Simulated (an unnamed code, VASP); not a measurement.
## In3GaP4: VASP beside the unnamed code

```
In Ga P
1.0
     5.76856    0.00000    0.00000
     0.00000   -5.76856    0.00000
     0.00000    0.00000   -5.76856
In Ga P
3 1 4
Direct
  0.00000 0.00000 0.00000
  0.50000 0.50000 0.00000
  0.50000 0.00000 0.50000
  0.00000 0.50000 0.50000
  0.25000 0.25000 0.25000
  0.75000 0.75000 0.25000
  0.75000 0.25000 0.75000
  0.25000 0.75000 0.75000
```

Alike in both runs: task relaxation of cell and atoms; functional PBEsol; k mesh 6 × 6 × 6; occupations gaussian, width 0.01 eV; no spin polarisation.

```csv
,VASP,unnamed code
version,VASP 6.6.1,unnamed code
potentials or method,"VASP PAW PBE potentials, release 64 (In_d, Ga_d, P), cutoff 600 eV","scalar-relativistic, plane waves, PAW"
valence electrons in the cell,72,72
```

The unnamed code gave:

```
gap on the k mesh at the Fermi level, each at its own relaxed structure (eV) : 0.76
relaxed volume (Å³/atom)                                                     : 24.00
relaxed cell length with the largest relative difference (Å)                 : 5.769
```

Question: Which values does VASP return?

Answer: gap on the k mesh at the Fermi level, each at its own relaxed structure (eV): 0.77; relaxed volume (Å³/atom): 23.99; relaxed cell length with the largest relative difference (Å): 5.768.

VASP's potentials were made for PBE, not for PBEsol.

Time and hardware:

- unnamed code: 87 s of wall time on 1 thread of an Arm Neoverse V1, started by `dft run input.yaml --threads 1 --pin off --max-ram 2560MiB --backend cpu --events-out ev --progress --plain --runs-dir out`.

Each time is that of a single run on a shared host, so it is rough. The unnamed code's time covers its whole relaxation, of 4 steps. The unnamed code was a development build. These times show the scale of the cost.
